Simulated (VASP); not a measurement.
# PbS2 (Fm-3m) in VASP: a series of runs

The runs below take PbS2 through single point, with PBEsol.

Everything below comes from runs of VASP 6.6.1. Logs are shortened: lines on timing, memory, paths and dates and some standing lists are left out, and cuts for length are marked.

## 1. The cell of the first run

The structure is cubic, space group Fm-3m (No. 225). The conventional cell has a = 6.290 Å, b = 6.290 Å, c = 6.290 Å, α = 90.00°, β = 90.00°, γ = 90.00°. Within 3.6 Å of Pb (site symmetry m-3m) lie 8 S at 2.72 Å. Within 3.6 Å of S (site symmetry -43m) lie 4 Pb at 2.72 Å and 6 S at 3.15 Å.

## 2. Single point, PBEsol

File INCAR:

```
SYSTEM = PbS2
  PREC = Accurate
  ENCUT = 500
  EDIFF = 1E-6
  ISMEAR = 0
  SIGMA = 0.05
  LREAL = .FALSE.
  LASPH = .TRUE.
  NELM = 120
  ALGO = Normal
  ISIF = 2
  LWAVE = .FALSE.
  LCHARG = .FALSE.
  GGA = PS
  NBANDS = 20
  GGA_COMPAT = .FALSE.
```

File KPOINTS:

```
regular mesh
0
G
  10 10 10
  0 0 0
```

File POSCAR:

```
PbS2
1.0
    0.0000000000      3.1451560562      3.1451560562
    3.1451560562      0.0000000000      3.1451560562
    3.1451560562      3.1451560562      0.0000000000
Pb S
1 2
Direct
    0.0000000000      0.0000000000      0.0000000000
    0.2500000000      0.2500000000      0.2500000000
    0.7500000000      0.7500000000      0.7500000000
```

Potentials or basis: VASP PAW PBE potentials, release 64 (Pb_d, S).

Launch:

```bash
> cat potpaw_PBE.64/Pb_d/POTCAR potpaw_PBE.64/S/POTCAR > POTCAR
> mpirun -np 1 vasp_std > vasp.out
```

OUTCAR:

```text
SYSTEM = PbS2
   PREC = Accurate
   ENCUT = 500
   EDIFF = 1E-6
   ISMEAR = 0
   LREAL = .FALSE.
   LASPH = .TRUE.
   NELM = 120
   ISIF = 2
   GGA = PS

 ion  position               nearest neighbor table
   1  0.000  0.000  0.000-   3 2.72   3 2.72   3 2.72   2 2.72   3 2.72   2 2.72   2 2.72   2 2.72

   2  0.250  0.250  0.250-   1 2.72   1 2.72   1 2.72   1 2.72
   3  0.750  0.750  0.750-   1 2.72   1 2.72   1 2.72   1 2.72

  LATTYP: Found a face centered cubic cell.
 ALAT       =     6.2903121124

  Lattice vectors:

 A1 = (   0.0000000000,   3.1451560562,   3.1451560562)
 A2 = (   3.1451560562,   0.0000000000,   3.1451560562)
 A3 = (   3.1451560562,   3.1451560562,   0.0000000000)

Analysis of symmetry for initial positions (statically):
=====================================================================
 Subroutine PRICEL returns:
 Original cell was already a primitive cell.

 Routine SETGRP: Setting up the symmetry group for a
 face centered cubic supercell.

 Subroutine GETGRP returns: Found 48 space group operations
 (whereof 48 operations were pure point group operations)
 out of a pool of 48 trial point group operations.

The static configuration has the point symmetry O_h .

Analysis of symmetry for dynamics (positions and initial velocities):
=====================================================================
 Subroutine PRICEL returns:
 Original cell was already a primitive cell.

 Routine SETGRP: Setting up the symmetry group for a
 face centered cubic supercell.

 Subroutine GETGRP returns: Found 48 space group operations
 (whereof 48 operations were pure point group operations)
 out of a pool of 48 trial point group operations.

The dynamic configuration has the point symmetry O_h .

 Subroutine INISYM returns: Found 48 space group operations
 (whereof 48 operations are pure point group operations),
 and found     1 'primitive' translations

----------------------------------------------------------------------------------------

                                     Primitive cell

  volume of cell :      62.2238

  direct lattice vectors                    reciprocal lattice vectors
     0.000000000  3.145156056  3.145156056    -0.158974624  0.158974624  0.158974624
     3.145156056  0.000000000  3.145156056     0.158974624 -0.158974624  0.158974624
     3.145156056  3.145156056  0.000000000     0.158974624  0.158974624 -0.158974624

  length of vectors
[... 82 lines left out ...]
   ENCUT  =  500.0 eV  36.75 Ry    6.06 a.u.   8.11  8.11  8.11*2*pi/ulx,y,z
   NELM   =    120;   NELMIN=  2; NELMDL= -5     # of ELM steps
   EDIFF  = 0.1E-05   stopping-criterion for ELM
   LREAL  =      F    real-space projection
   EDIFFG = 0.1E-04   stopping-criterion for IOM
   NSW    =      0    number of steps for IOM
   IBRION =     -1    ionic relax: 0-MD 1-quasi-New 2-CG
   NFREE  =      0    steps in history (QN), initial steepest desc. (CG)
   ISIF   =      2    stress and relaxation
   ISYM   =      2    0-nonsym 1-usesym 2-fastsym
   POTIM  = 0.5000    time-step for ionic-motion
   TEBEG  =    0.0;   TEEND  =   0.0 temperature during run
   PSTRESS=    0.0 pullay stress
   NELECT =      26.0000    total number of electrons
   NUPDOWN=      -1.0000    fix difference up-down
   EMIN   =  10.00;   EMAX   =-10.00  energy-range for DOS
   EFERMI =   0.00;   METHOD = LEGACY
   ISMEAR =     0;   SIGMA  =   0.05  broadening in eV -4-tet -1-fermi 0-gaus
   EFERMI_NEDOS =   21; number of points for ismear=-14 and -15
   IALGO  =     38    algorithm
   IMIX   =      4    mixing-type and parameters
     AMIX     =   0.40;   BMIX     =  1.00
     AMIX_MAG =   1.60;   BMIX_MAG =  1.00
  volume/ion in A,a.u.               =      20.74       139.97
  Fermi-wavevector in a.u.,A,eV,Ry     =   1.223903  2.312842 20.380699  1.497939
  Thomas-Fermi vector in A             =   2.358997
   LORBIT       =      0    0 simple, 1 ext, 2 COOP (PROOUT), +10 PAW based schemes
   GGA     = PS    functional components
   LHFCALC =     F    Hartree Fock is set to
   AEXX    =    0.0000 exact exchange contribution
   IVDW    =     0    specifies the selected vdW correction
   LEPSILON=     F    determine dielectric tensor
   LRPA    =     F    only Hartree local field effects (RPA)
 non-spin polarized calculation
 Gauss-broadening in eV      SIGMA  =   0.05
  energy-cutoff  :      500.00
  volume of cell :       62.22
 maximum number of plane-waves:      1596
   NGX = 17   NGY = 17   NGZ = 17

 number of electron      26.0000005 magnetization

 Free energy of the ion-electron system (eV)
  ---------------------------------------------------
  ext. energy  EPLUGINS =         0.00000000
  ---------------------------------------------------
  free energy    TOTEN  =       -11.55977200 eV

  energy without entropy =      -11.55467733  energy(sigma->0) =      -11.55722466

 E-fermi :   6.5109     XC(G=0): -10.5197

 val. band max:        6.4937166083   @ k =  -0.2000   0.3000   0.1000
 cond. band min:       6.5131590541   @ k =  -0.4000   0.3000   0.0000
 fundamental gap:      0.0194424458
 Fermi energy:         6.5109250869

 k-point     1 :       0.0000    0.0000    0.0000
  band No.  band energies     occupation
      1      -9.9430      2.00000
      2      -9.9430      2.00000
      3      -9.9430      2.00000
      4      -9.8010      2.00000
      5      -9.8010      2.00000
      6      -8.4632      2.00000
[... 541 lines left out ...]
     19      14.5705      0.00000
     20      16.5801      0.00000

 [... further k-points ...]

------------------------ aborting loop because EDIFF is reached ----------------------------------------

  FORCE on cell =-STRESS in cart. coord.  units (eV):
  Direction    XX          YY          ZZ          XY          YZ          ZX
  --------------------------------------------------------------------------------------
  -------------------------------------------------------------------------------------
  Total        5.1780163      5.1780163      5.1780163      0.0000000     -0.0000000      0.0000000
  in kB      133.3267825    133.3267825    133.3267825      0.0000000     -0.0000000      0.0000000
  external PRESSURE =     133.3267825 kB  Pullay stress =       0.0000000 kB

 VOLUME and BASIS-vectors are now :
 -----------------------------------------------------------------------------
  energy-cutoff  :      500.00
  volume of cell :       62.22
      direct lattice vectors                 reciprocal lattice vectors
     0.000000000  3.145156056  3.145156056    -0.158974624  0.158974624  0.158974624
     3.145156056  0.000000000  3.145156056     0.158974624 -0.158974624  0.158974624
     3.145156056  3.145156056  0.000000000     0.158974624  0.158974624 -0.158974624

 POSITION                                       TOTAL-FORCE (eV/Angst)
 -----------------------------------------------------------------------------------
      0.00000      0.00000      0.00000         0.000000      0.000000     -0.000000
      1.57258      1.57258      1.57258         0.000000     -0.000000      0.000000
      4.71773      4.71773      4.71773        -0.000000      0.000000     -0.000000
 -----------------------------------------------------------------------------------
    total drift:                                0.000000     -0.000000      0.000000

  FREE ENERGIE OF THE ION-ELECTRON SYSTEM (eV)
  ---------------------------------------------------
  free  energy   TOTEN  =       -11.5597719999 eV

  energy  without entropy=      -11.5546773286  energy(sigma->0) =      -11.55722466
```

OSZICAR:

```text
N       E                     dE             d eps       ncg     rms          rms(c)
DAV:   1     0.221346124981E+03    0.22135E+03   -0.12022E+04  1888   0.131E+03
DAV:   2     0.852909039685E+01   -0.21282E+03   -0.20486E+03  2012   0.350E+02
DAV:   3    -0.111070335465E+02   -0.19636E+02   -0.19143E+02  2400   0.109E+02
DAV:   4    -0.118360438911E+02   -0.72901E+00   -0.72141E+00  2232   0.203E+01
DAV:   5    -0.118623861166E+02   -0.26342E-01   -0.26330E-01  2692   0.414E+00    0.887E+00
DAV:   6    -0.115693519897E+02    0.29303E+00   -0.68803E-01  2952   0.111E+01    0.569E+00
DAV:   7    -0.115607983233E+02    0.85537E-02   -0.97010E-02  2256   0.200E+00    0.213E+00
DAV:   8    -0.115595419961E+02    0.12563E-02   -0.88791E-03  2712   0.131E+00    0.252E-01
DAV:   9    -0.115596926789E+02   -0.15068E-03   -0.54955E-04  2232   0.303E-01    0.101E-01
DAV:  10    -0.115597452836E+02   -0.52605E-04   -0.95635E-05  2268   0.118E-01    0.193E-02
DAV:  11    -0.115597716441E+02   -0.26361E-04   -0.45413E-05  2240   0.823E-02    0.215E-02
DAV:  12    -0.115597719999E+02   -0.35581E-06   -0.43540E-06  2180   0.207E-02
   1 F= -.11559772E+02 E0= -.11557225E+02  d E =-.509467E-02
```

Wall time 34 s (1 thread of Intel Xeon (Emerald Rapids), shared host); peak memory 0.2 GiB.

What came out:

* Free energy: -11.5598 eV
* Pressure: 13.3 GPa
* Band gap on the k mesh: zero (bands 13 and 14 overlap by 1.82 eV)

Caveat: the cell stands under pressure; the PAW data sets were made with another functional, which shifts forces and pressure a little; spin-orbit coupling is left out, which moves the levels of the heavy elements.

## 3. Single point, PBEsol (22.59 Å³/atom)

This run uses another cell than the first one, of 22.59 Å³/atom.

File INCAR:

```
SYSTEM = PbS2
  PREC = Accurate
  ENCUT = 500
  EDIFF = 1E-6
  ISMEAR = 0
  SIGMA = 0.05
  LREAL = .False.
  LASPH = .True.
  NELM = 120
  ALGO = Normal
  ISIF = 2
  LWAVE = .False.
  LCHARG = .False.
  GGA = PS
  NBANDS = 20
  GGA_COMPAT = .False.
```

File KPOINTS:

```
regular mesh
0
Gamma
  10 10 10
  0 0 0
```

File POSCAR:

```
PbS2
1.0
    0.0000000000      3.2357396789      3.2357396789
    3.2357396789      0.0000000000      3.2357396789
    3.2357396789      3.2357396789      0.0000000000
Pb S
1 2
Direct
    0.0000000000      0.0000000000      0.0000000000
    0.2500000000      0.2500000000      0.2500000000
    0.7500000000      0.7500000000      0.7500000000
```

Potentials or basis: VASP PAW PBE potentials, release 64 (Pb_d, S).

Launch:

```bash
> cat potpaw_PBE.64/Pb_d/POTCAR potpaw_PBE.64/S/POTCAR > POTCAR
> mpirun -np 1 vasp_std > vasp.out
```

Run time: 50 s. Hardware: 1 thread of Intel Xeon 8481C, shared host; peak memory 0.23 GiB.

Results (log left out):

```
Free energy            : -11.8735 eV
Pressure               : 5.3 GPa
Band gap on the k mesh : zero (bands 13 and 14 overlap by 1.60 eV)
```

Levels at points of the mesh, in eV from the Fermi level:
```
           k point  band 11  band 12  band 13  band 14  band 15  band 16
(0.00, 0.00, 0.00)    -2.59    -1.32    -1.32    -1.32     2.49     2.49
(0.50, 0.00, 0.00)    -2.89    -1.86    -1.86     1.08     5.03     5.03
(0.50, 0.50, 0.00)    -1.17     0.25     0.25     0.50     3.96     6.74
```

Caveat: the cell stands under pressure; the PAW data sets were made with another functional, which shifts forces and pressure a little; spin-orbit coupling is left out, which moves the levels of the heavy elements.
